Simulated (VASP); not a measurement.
Here is a VASP 6.6.1 calculation.

Contents of POSCAR:

```
SiC
1.0
    3.1620000000      0.0000000000      0.0000000000
   -1.5810000000      2.7383723268      0.0000000000
    0.0000000000      0.0000000000     28.0000000000
C Si
1 1
Direct
    0.3333333333      0.6666666667      0.5025535714
    0.6666666667      0.3333333333      0.4974464286
```

Contents of INCAR.step1:

```
SYSTEM = SiC
PREC = Accurate
ENCUT = 580
ISMEAR = 0
SIGMA = 0.02
LREAL = .FALSE.
LASPH = .TRUE.
NELM = 120
LDIPOL = .TRUE.
IDIPOL = 3
DIPOL = 0.5 0.5 0.500
NBANDS = 11
GGA = PE
ALGO = Normal
EDIFF = 1E-5
LWAVE = .TRUE.
LCHARG = .FALSE.
GGA_COMPAT = .FALSE.
NELMDL = -8
```

The input INCAR.step2:

```
SYSTEM = SiC
PREC = Accurate
ENCUT = 580
EDIFF = 1E-6
ISMEAR = 0
SIGMA = 0.02
LREAL = .FALSE.
LASPH = .TRUE.
NELM = 120
ALGO = Normal
ISIF = 2
LWAVE = .FALSE.
LCHARG = .FALSE.
LDIPOL = .TRUE.
IDIPOL = 3
DIPOL = 0.5 0.5 0.500
METAGGA = R2SCAN
LMIXTAU = .TRUE.
NBANDS = 11
ISTART = 1
GGA_COMPAT = .FALSE.
```

KPOINTS

```
Automatic mesh
0
G
  9 9 1
  0 0 0
```

Potentials or basis: VASP PAW PBE potentials, release 64 (C, Si).

The run is started by

```bash
$ cat potpaw_PBE.64/C/POTCAR potpaw_PBE.64/Si/POTCAR > POTCAR
$ cp INCAR.step1 INCAR
$ mpirun -np 1 vasp_std > vasp.out
$ cp INCAR.step2 INCAR
$ mpirun -np 1 vasp_std > vasp.out
```

Problem. Estimate the largest force.

Solution. 0.924 eV/Å.

Problem. What does it give for the band gap on the k mesh?

Solution. 2.48 eV.

Forces in eV/Å, atoms in the order of the input:
```
C    0.000  0.000 -0.924
Si   0.000  0.000  0.924
```

Caveat: the PAW data sets were made with another functional, which shifts forces and pressure a little.

The r2SCAN single point behind this (2 atoms in its input) took 3 min of wall time on one MPI rank of Intel Xeon 6975P-C (Granite Rapids). The host was shared with other jobs.
